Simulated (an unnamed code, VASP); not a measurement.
**Two plane-wave programs on Rh**

File INCAR:

```
PREC = Accurate
ENCUT = 600
EDIFF = 1E-7
ISMEAR = 0
SIGMA = 0.1
LREAL = False
LASPH = True
NELM = 100
ALGO = Normal
ISIF = 3
LWAVE = False
LCHARG = False
GGA = PE
IBRION = 2
NSW = 90
EDIFFG = -0.04
```

KPOINTS

```
Automatic mesh
0
Gamma
  8 8 6
```

The input POSCAR:

```
Rh
1.0
    1.2614504000     -2.1119237000      0.0000000000
    1.2614504000      2.1119237000      0.0000000000
    0.0000000000      0.0000000000      2.5069438300
Rh
1
Direct
    0.5000000000      0.5000000000      0.0000000000
```

Input for the unnamed code:

```yaml
crystal:
  lattice:
    - [1.2614504, -2.1119237, 0.0]
    - [1.2614504, 2.1119237, 0.0]
    - [0.0, 0.0, 2.50694383]
  atoms:
    - { symbol: Rh, position: [0.5, 0.5, 0.0] }
basis:
  ecutwfc: 420
kpoints:
  mp_grid: { grid: [8, 8, 6] }
hamiltonian:
  xc: pbe
scf:
  occupations: { method: gaussian, width: 0.1 }
  lower_state_search: "off"
output:
  forces: true
  stress: true
  eigenvalues: true
relax:
  adjacent_minimum: "off"
  f_tol: 0.04
  max_steps: 70
  cell: { stress_tol: 0.4 }
```

Alike in both runs: task relaxation of cell and atoms; functional PBE; k mesh 8 × 8 × 6; occupations gaussian, width 0.1 eV; no spin polarisation.

|  | VASP | unnamed code |
| --- | --- | --- |
| version | VASP 6.6.1 | unnamed code |
| potentials or method | VASP PAW PBE potentials, release 64 (Rh_pv), cutoff 600 eV | scalar-relativistic, plane waves, PAW |
| valence electrons in the cell | 15 | 17 |

|  | VASP | unnamed code | unnamed code less VASP |
| --- | --- | --- | --- |
| gap on the k mesh at the Fermi level, each at its own relaxed structure (eV) | none | none | - |
| relaxed volume (Å³/atom) | 15.37 | 15.38 | +0.009 |
| relaxed cell length with the largest relative difference (Å) | 2.566 | 2.567 | +0.0014 |

A gap of «none» marks a metal or a gap that the smearing closes. VASP's potentials hold 15 valence electrons a cell and the unnamed code's 17, so a difference there can come from the potentials and not from the codes.

The k mesh is coarse, so the values compare programs but aren't converged. Noted on VASP's run: the volume moved by over 15 %.

Cost of the runs:

|  | unnamed code | VASP |
| --- | --- | --- |
| wall time | 5.4 s | not given |
| run on | 1 thread | 1 core |
| processor | Arm Neoverse V2 | Intel Xeon Platinum 8488C (Sapphire Rapids) |
| launch command | `dft run input.yaml --threads 1 --pin off --max-ram 2560MiB --backend cpu --events-out ev --progress --plain --runs-dir out` | `mpirun -np 1 vasp_std > vasp.out` |

Each time is that of a single run on a host shared with other jobs, which can slow it. The unnamed code's time covers its whole relaxation, of 5 steps. The unnamed code was a development build.
